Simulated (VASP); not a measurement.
A run of VASP 6.6.1 is set up as follows.

The input POSCAR:

```
BaCa2
1.0
    2.9668424763      5.1387219070      0.0000000000
   -2.9668424763      5.1387219070      0.0000000000
    0.0000000000      0.0000000000      7.7266140000
Ba Ca
2 4
Direct
    0.3333333333      0.3333333333      0.2832345325
    0.6666666667      0.6666666667      0.7832345325
    0.0000000000      0.0000000000      0.0332991693
    0.0000000000      0.0000000000      0.5332991693
    0.3333333333      0.3333333333      0.7834662982
    0.6666666667      0.6666666667      0.2834662982
```

Contents of INCAR.step1:

```
SYSTEM = BaCa2
PREC = Accurate
ENCUT = 520
ISMEAR = -1
SIGMA = 0.1
LREAL = .False.
LASPH = .True.
NELM = 80
NBANDS = 39
GGA = PE
ALGO = Normal
EDIFF = 1E-4
LWAVE = .True.
LCHARG = .False.
```

INCAR.step2

```
SYSTEM = BaCa2
PREC = Accurate
ENCUT = 520
EDIFF = 1E-6
ISMEAR = -1
SIGMA = 0.1
LREAL = .False.
LASPH = .True.
NELM = 80
ALGO = Normal
ISIF = 2
LWAVE = .False.
LCHARG = .False.
METAGGA = R2SCAN
LMIXTAU = .True.
NBANDS = 39
ISTART = 1
```

Contents of KPOINTS:

```
Automatic mesh
0
Gamma
  7 7 5
  0 0 0
```

Potentials or basis: VASP PAW PBE potentials, release 64 (Ba_sv, Ca_sv).

Command:

```console
$ cat potpaw_PBE.64/Ba_sv/POTCAR potpaw_PBE.64/Ca_sv/POTCAR > POTCAR
$ cp INCAR.step1 INCAR
$ mpirun -np 1 vasp_std > vasp.out
$ cp INCAR.step2 INCAR
$ mpirun -np 1 vasp_std > vasp.out
```

(1) What does it give for the pressure?

(2) What does it give for the band gap on the k mesh?

Results:

(1) 4.6 GPa.

(2) zero (bands 30 and 31 overlap by 0.16 eV).

Caveat: the cell stands under pressure; the PAW data sets were made with another functional, which shifts forces and pressure a little; spin-orbit coupling is left out, which moves the levels of the heavy elements.

Cost: the r2SCAN single point behind this (6 atoms in its input) took 8 min of wall time on one MPI rank of Intel Xeon 6975P-C (Granite Rapids). The host was shared with other jobs, which can slow a run.
